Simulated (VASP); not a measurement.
# Si12AgN16 (a cell with a defect) in VASP: single point with PBE

Aim: the single point of Si12AgN16 (a cell with a defect) with PBE.

All numbers are computed with VASP 6.6.1; they aren't measurements. Logs are shortened: lines on timing, memory, paths and dates and some standing lists are left out, and cuts for length are marked.

**1. The cell of the first run**

The cell holds a defect, 29 atoms: a = 7.663 Å, b = 7.663 Å, c = 5.852 Å, α = 90.00°, β = 90.00°, γ = 120.00°.

**2. Single point, PBE**

INCAR reads:

```
PREC = Accurate
ENCUT = 520
EDIFF = 1E-6
ISMEAR = -1
SIGMA = 0.01
LREAL = F
LASPH = T
NELM = 120
ALGO = Normal
ISIF = 2
LWAVE = F
LCHARG = F
GGA = PE
NBANDS = 90
NELECT = 138.0
GGA_COMPAT = F
```

KPOINTS reads:

```
regular mesh
0
Gamma
  1 1 1
```

POSCAR reads:

```
Si12AgN16
1.0
    7.6633883300      0.0000000000      0.0000000000
   -3.8316941700      6.6366889800      0.0000000000
    0.0000000000      0.0000000000      5.8522780000
Si N Ag
12 16 1
Direct
    0.2279482709      0.8218834748      0.3718839057
    0.4075232077      0.2299360426      0.1241490920
    0.8213840248      0.5930036818      0.1242029172
    0.1784621750      0.4072603083      0.3718953543
    0.5928338554      0.7723293973      0.3718970630
    0.7705518306      0.1787668525      0.1241302959
    0.2321008089      0.8236376628      0.8700974219
    0.4063414078      0.2283979262      0.6194218730
    0.8210669594      0.5941611867      0.6193776167
    0.1769457511      0.4097080650      0.8700858025
    0.5904448709      0.7683599481      0.8701117753
    0.7720275436      0.1791329989      0.6194316128
    0.3329891445      0.6671380885      0.3703668896
    0.6666079203      0.3339309717      0.1209530716
    0.9643959016      0.6697633433      0.3716243487
    0.2969093278      0.9651042891      0.1213887994
    0.6669567963      0.7032904531      0.1213816227
    0.3306235731      0.2959100548      0.3716395564
    0.0353251585      0.3328090267      0.1212857626
    0.7045135907      0.0359087190      0.3716286205
    0.3329897840      0.6671573752      0.8703316896
    0.6665954099      0.3339487517      0.6231127434
    0.9646617599      0.6744402237      0.8719225232
    0.2978567623      0.9651112203      0.6209419648
    0.6662438098      0.7025552974      0.6209843415
    0.3266866501      0.2922416593      0.8718818552
    0.0352839586      0.3338264015      0.6210313317
    0.7080008482      0.0356159526      0.8718979174
   -0.0002222463      0.0005811633     -0.0663189616
```

Potentials or basis: VASP PAW PBE potentials, release 64 (Si, N, Ag).

Run with:

```console
$ cat potpaw_PBE.64/Si/POTCAR potpaw_PBE.64/N/POTCAR potpaw_PBE.64/Ag/POTCAR > POTCAR
$ mpirun -np 1 vasp_gam > vasp.out
```

OUTCAR:

```text
PREC = Accurate
   ENCUT = 520
   EDIFF = 1E-6
   ISMEAR = -1
   LREAL = F
   LASPH = T
   NELM = 120
   ISIF = 2
   GGA = PE
   NELECT = 138.0

 ion  position               nearest neighbor table
   1  0.228  0.822  0.372-  13 1.73  24 1.74  16 1.75  15 1.76   7 2.92   7 2.94   5 3.00   4 3.01
                             8 3.07   3 3.07   9 3.07   2 3.08
   2  0.408  0.230  0.124-  14 1.73  18 1.73  26 1.76  16 1.77   8 2.90  29 2.93   8 2.95   3 3.00
                             6 3.00   4 3.07   1 3.08   7 3.09  10 3.11
   3  0.821  0.593  0.124-  14 1.73  15 1.73  23 1.76  17 1.77   9 2.90  29 2.93   9 2.95   2 3.00
                             6 3.00   1 3.07   5 3.08  11 3.09   7 3.11
   4  0.178  0.407  0.372-  13 1.74  27 1.74  19 1.75  18 1.76  10 2.92  10 2.94   5 3.00   1 3.01
                            12 3.07   2 3.07   8 3.07   6 3.08
   5  0.593  0.772  0.372-  13 1.73  25 1.74  17 1.75  20 1.76  11 2.92  11 2.94   1 3.00   4 3.00
                             9 3.07   6 3.07  12 3.07   3 3.08
   6  0.771  0.179  0.124-  14 1.73  20 1.73  28 1.76  19 1.77  12 2.90  29 2.93  12 2.95   2 3.00
                             3 3.00   5 3.07   4 3.08  10 3.09  11 3.11
   7  0.232  0.824  0.870-  21 1.72  24 1.73  16 1.75  23 1.78  29 2.75   1 2.92   1 2.94  11 2.98
                            10 2.98   8 3.07   2 3.09   9 3.10   3 3.11
   8  0.406  0.228  0.619-  18 1.73  22 1.74  24 1.76  26 1.76   2 2.90   2 2.95   9 3.01  12 3.01
                             1 3.07   7 3.07   4 3.07  10 3.10  29 3.27
   9  0.821  0.594  0.619-  15 1.73  22 1.74  25 1.76  23 1.76   3 2.90   3 2.95   8 3.01  12 3.01
                             5 3.07  11 3.07   1 3.07   7 3.10  29 3.27
  10  0.177  0.410  0.870-  21 1.72  27 1.73  19 1.75  26 1.78  29 2.75   4 2.92   4 2.94  11 2.98
                             7 2.98  12 3.07   6 3.09   8 3.10   2 3.11
  11  0.590  0.768  0.870-  21 1.72  25 1.74  17 1.75  28 1.78  29 2.75   5 2.92   5 2.94   7 2.98
                            10 2.98   9 3.07   3 3.09  12 3.10   6 3.11
  12  0.772  0.179  0.619-  20 1.73  22 1.74  27 1.76  28 1.76   6 2.90   6 2.95   8 3.01   9 3.01
                             4 3.07  10 3.07   5 3.07  11 3.10  29 3.27
  13  0.333  0.667  0.370-   1 1.73   5 1.73   4 1.74
  14  0.667  0.334  0.121-   3 1.73   2 1.73   6 1.73
  15  0.964  0.670  0.372-   3 1.73   9 1.73   1 1.76
  16  0.297  0.965  0.121-   7 1.75   1 1.75   2 1.77  29 2.66
  17  0.667  0.703  0.121-  11 1.75   5 1.75   3 1.77  29 2.66
  18  0.331  0.296  0.372-   2 1.73   8 1.73   4 1.76
  19  0.035  0.333  0.121-  10 1.75   4 1.75   6 1.77  29 2.66
  20  0.705  0.036  0.372-   6 1.73  12 1.73   5 1.76
  21  0.333  0.667  0.870-   7 1.72  10 1.72  11 1.72
  22  0.667  0.334  0.623-   9 1.74   8 1.74  12 1.74
  23  0.965  0.674  0.872-   3 1.76   9 1.76   7 1.78  29 2.40
  24  0.298  0.965  0.621-   7 1.73   1 1.74   8 1.76
  25  0.666  0.703  0.621-  11 1.74   5 1.74   9 1.76
  26  0.327  0.292  0.872-   2 1.76   8 1.76  10 1.78  29 2.41
  27  0.035  0.334  0.621-  10 1.73   4 1.74  12 1.76
  28  0.708  0.036  0.872-   6 1.76  12 1.76  11 1.78  29 2.41
  29  1.000  0.001  0.934-  23 2.40  28 2.41  26 2.41  19 2.66  16 2.66  17 2.66  10 2.75   7 2.75
                            11 2.75   6 2.93   3 2.93   2 2.93  12 3.27   9 3.27   8 3.27

  LATTYP: Found a hexagonal cell.
 ALAT       =     7.6633883300
 C/A-ratio  =     0.7636671597

  Lattice vectors:

 A1 = (   7.6633883300,   0.0000000000,   0.0000000000)
 A2 = (  -3.8316941700,   6.6366889800,   0.0000000000)
 A3 = (   0.0000000000,   0.0000000000,   5.8522780000)

Analysis of symmetry for initial positions (statically):
=====================================================================
 Subroutine PRICEL returns:
 Original cell was already a primitive cell.

 Routine SETGRP: Setting up the symmetry group for a
 hexagonal supercell.

 Subroutine GETGRP returns: Found  1 space group operations
 (whereof  1 operations were pure point group operations)
 out of a pool of 24 trial point group operations.

The static configuration has the point symmetry C_1 .

Analysis of symmetry for dynamics (positions and initial velocities):
=====================================================================
 Subroutine PRICEL returns:
 Original cell was already a primitive cell.

 Routine SETGRP: Setting up the symmetry group for a
 hexagonal supercell.

 Subroutine GETGRP returns: Found  1 space group operations
 (whereof  1 operations were pure point group operations)
 out of a pool of 24 trial point group operations.

The dynamic configuration has the point symmetry C_1 .

 Subroutine INISYM returns: Found  1 space group operations
 (whereof  1 operations are pure point group operations),
 and found     1 'primitive' translations

----------------------------------------------------------------------------------------

                                     Primitive cell

  volume of cell :     297.6441

  direct lattice vectors                    reciprocal lattice vectors
     7.663388330  0.000000000  0.000000000     0.130490582  0.075338772  0.000000000
    -3.831694170  6.636688980  0.000000000     0.000000000  0.150677545  0.000000000
     0.000000000  0.000000000  5.852278000     0.000000000  0.000000000  0.170873632

  length of vectors
     7.663388330  7.663388339  5.852278000     0.150677545  0.150677545  0.170873632

  position of ions in fractional coordinates (direct lattice)
     0.227948271  0.821883475  0.371883906
     0.407523208  0.229936043  0.124149092
     0.821384025  0.593003682  0.124202917
     0.178462175  0.407260308  0.371895354
     0.592833855  0.772329397  0.371897063
     0.770551831  0.178766852  0.124130296
[... 21 lines left out ...]
     0.708000848  0.035615953  0.871897917
     0.999777754  0.000581163  0.933681038

  ion indices of the primitive-cell ions
   primitive index   ion index
                 1           1
                 2           2
                 3           3
                 4           4
                 5           5
                 6           6
[... 21 lines left out ...]
                28          28
                29          29

----------------------------------------------------------------------------------------

 KPOINTS: regular mesh

Automatic generation of k-mesh.
 Grid dimensions read from file:
 generate k-points for:    1    1    1

 Generating k-lattice:

  Cartesian coordinates                     Fractional coordinates (reciprocal lattice)
     0.130490582  0.075338772  0.000000000     1.000000000  0.000000000  0.000000000
     0.000000000  0.150677545  0.000000000     0.000000000  1.000000000  0.000000000
     0.000000000  0.000000000  0.170873632     0.000000000  0.000000000  1.000000000

  Length of vectors
     0.150677545  0.150677545  0.170873632

  Shift w.r.t. Gamma in fractional coordinates (k-lattice)
     0.000000000  0.000000000  0.000000000

 Subroutine IBZKPT returns following result:
 ===========================================

 Found      1 irreducible k-points:

 Following reciprocal coordinates:
            Coordinates               Weight
  0.000000  0.000000  0.000000      1.000000
   k-points           NKPTS =      1   k-points in BZ     NKDIM =      1   number of bands    NBANDS=     90
   number of dos      NEDOS =    301   number of ions     NIONS =     29
   total plane-waves  NPLWV = 172800
   dimension x,y,z NGX =    60 NGY =   60 NGZ =   48
   dimension x,y,z NGXF=   120 NGYF=  120 NGZF=   96
   ions per type =              12  16   1
   NGX,Y,Z   is equivalent  to a cutoff of  13.02, 13.02, 13.64 a.u.
   NGXF,Y,Z  is equivalent  to a cutoff of  26.03, 26.03, 27.27 a.u.
 SYSTEM =  unknown system
   PREC   = accura    normal or accurate (medium, high low for compatibility)
   ISTART =      0    job   : 0-new  1-cont  2-samecut
   ICHARG =      2    charge: 1-file 2-atom 10-const
   ISPIN  =      1    spin polarized calculation?
   LNONCOLLINEAR =      F non collinear calculations
   LSORBIT =      F    spin-orbit coupling
   LASPH  =      T    aspherical Exc in radial PAW
   ENCUT  =  520.0 eV  38.22 Ry    6.18 a.u.  14.25 14.25 10.88*2*pi/ulx,y,z
   NELM   =    120;   NELMIN=  2; NELMDL= -5     # of ELM steps
   EDIFF  = 0.1E-05   stopping-criterion for ELM
   LREAL  =      F    real-space projection
   EDIFFG = 0.1E-04   stopping-criterion for IOM
   NSW    =      0    number of steps for IOM
   IBRION =     -1    ionic relax: 0-MD 1-quasi-New 2-CG
   NFREE  =      0    steps in history (QN), initial steepest desc. (CG)
   ISIF   =      2    stress and relaxation
   ISYM   =      2    0-nonsym 1-usesym 2-fastsym
   POTIM  = 0.5000    time-step for ionic-motion
   TEBEG  =    0.0;   TEEND  =   0.0 temperature during run
   PSTRESS=    0.0 pullay stress
   NELECT =     138.0000    total number of electrons
   NUPDOWN=      -1.0000    fix difference up-down
   EMIN   =  10.00;   EMAX   =-10.00  energy-range for DOS
   EFERMI =   0.00;   METHOD = LEGACY
   ISMEAR =    -1;   SIGMA  =   0.01  broadening in eV -4-tet -1-fermi 0-gaus
   EFERMI_NEDOS =   21; number of points for ismear=-14 and -15
   IALGO  =     38    algorithm
   IMIX   =      4    mixing-type and parameters
     AMIX     =   0.40;   BMIX     =  1.00
     AMIX_MAG =   1.60;   BMIX_MAG =  1.00
  volume/ion in A,a.u.               =      10.26        69.26
  Fermi-wavevector in a.u.,A,eV,Ry     =   1.267074  2.394423 21.843847  1.605477
  Thomas-Fermi vector in A             =   2.400242
   LORBIT       =      0    0 simple, 1 ext, 2 COOP (PROOUT), +10 PAW based schemes
   GGA     = PE    functional components
   LHFCALC =     F    Hartree Fock is set to
   AEXX    =    0.0000 exact exchange contribution
   IVDW    =     0    specifies the selected vdW correction
   LEPSILON=     F    determine dielectric tensor
   LRPA    =     F    only Hartree local field effects (RPA)
 non-spin polarized calculation
  energy-cutoff  :      520.00
  volume of cell :      297.64
 maximum number of plane-waves:      3980
 NGX is ok and might be reduce to    60
   NGX = 29   NGY = 29   NGZ = 21

 number of electron     138.0000001 magnetization

 Free energy of the ion-electron system (eV)
  ---------------------------------------------------
  ext. energy  EPLUGINS =         0.00000000
  ---------------------------------------------------
  free energy    TOTEN  =      -233.80051899 eV

  energy without entropy =     -233.80051899  energy(sigma->0) =     -233.80051899

 E-fermi :   7.5285     XC(G=0): -11.0823

 val. band max:        7.2126648972   @ k =   0.0000   0.0000   0.0000
 cond. band min:      10.6944150360   @ k =   0.0000   0.0000   0.0000
 fundamental gap:      3.4817501388
 Fermi energy:         7.5284834492

 k-point     1 :       0.0000    0.0000    0.0000
  band No.  band energies     occupation
      1     -10.8101      2.00000
      2      -9.4248      2.00000
      3      -9.4243      2.00000
      4      -8.7117      2.00000
      5      -8.6107      2.00000
      6      -8.6074      2.00000
[... 73 lines left out ...]
     80      12.7179      0.00000
     81      13.4447      0.00000
 [bands above 81 left out]

------------------------ aborting loop because EDIFF is reached ----------------------------------------

  FORCE on cell =-STRESS in cart. coord.  units (eV):
  Direction    XX          YY          ZZ          XY          YZ          ZX
  --------------------------------------------------------------------------------------
  -------------------------------------------------------------------------------------
  Total      -12.4236783    -12.4788837     13.6306093     -0.0061330     -0.0028133     -0.0052871
  in kB      -66.8749596    -67.1721227     73.3717040     -0.0330129     -0.0151434     -0.0284596
  external PRESSURE =     -20.2251261 kB  Pullay stress =       0.0000000 kB

 VOLUME and BASIS-vectors are now :
 -----------------------------------------------------------------------------
  energy-cutoff  :      520.00
  volume of cell :      297.64
      direct lattice vectors                 reciprocal lattice vectors
     7.663388330  0.000000000  0.000000000     0.130490582  0.075338772  0.000000000
    -3.831694170  6.636688980  0.000000000     0.000000000  0.150677545  0.000000000
     0.000000000  0.000000000  5.852278000     0.000000000  0.000000000  0.170873632

 POSITION                                       TOTAL-FORCE (eV/Angst)
 -----------------------------------------------------------------------------------
     -1.40235      5.45459      2.17637        -0.017529      0.000911     -0.004263
      2.24196      1.52601      0.72655        -0.005362     -0.018148      0.010312
      4.02238      3.93558      0.72687         0.011778      0.022057     -0.000249
     -0.19287      2.70286      2.17644         0.001071     -0.007426     -0.002979
      1.58379      5.12571      2.17645         0.006912      0.008354     -0.002603
      5.22006      1.18642      0.72644         0.000852      0.004038      0.013081
[... 21 lines left out ...]
      5.28922      0.23637      5.10259         0.025784     -0.005119      0.012175
      7.65946      0.00386      5.46416        -0.000391      0.000600     -0.241811
 -----------------------------------------------------------------------------------
    total drift:                               -0.000339      0.000200     -0.000752

  FREE ENERGIE OF THE ION-ELECTRON SYSTEM (eV)
  ---------------------------------------------------
  free  energy   TOTEN  =      -233.8005189926 eV

  energy  without entropy=     -233.8005189926  energy(sigma->0) =     -233.80051899
```

Wall time 60 s (1 thread of Intel Xeon (Emerald Rapids), shared host); peak memory 0.4 GiB.

Results:

- Free energy: -233.8005 eV
- Largest force: 0.242 eV/Å

Forces in eV/Å, atoms in the order of the input:
```
Si  -0.018  0.001 -0.004
Si  -0.005 -0.018  0.010
Si   0.012  0.022  0.000
Si   0.001 -0.007 -0.003
Si   0.007  0.008 -0.003
Si   0.001  0.004  0.013
Si  -0.012 -0.003  0.016
Si   0.000 -0.016  0.003
Si   0.007  0.023  0.015
Si  -0.018  0.004  0.012
Si   0.008 -0.017  0.014
Si   0.008  0.007  0.002
N    0.006 -0.001  0.008
N   -0.002 -0.006 -0.001
N   -0.009  0.017  0.008
N    0.017  0.003  0.009
N   -0.011 -0.006  0.009
N   -0.012 -0.009  0.007
N   -0.003  0.019  0.015
N    0.012 -0.007  0.007
N    0.006  0.002  0.008
N   -0.004 -0.007  0.015
N   -0.002 -0.001  0.010
N    0.000  0.010  0.017
N   -0.002  0.000  0.015
N   -0.011 -0.018  0.013
N   -0.001  0.000  0.013
N    0.026 -0.005  0.012
Ag   0.000  0.001 -0.242
```

Levels at points of the mesh, in eV from the Fermi level:
| k point | band 67 | band 68 | band 69 | band 70 | band 71 | band 72 |
| --- | --- | --- | --- | --- | --- | --- |
| (0.00, 0.00, 0.00) | -0.73 | -0.55 | -0.32 | 3.17 | 3.94 | 4.31 |

Caveat: the k points lie up to 1.07 Å⁻¹ apart, too coarse for converged energies, forces and pressures; the cell carries a net charge on a neutralising background, which shifts energy and pressure; the cell is charged against a uniform background, so pressure and absolute levels hang on convention.
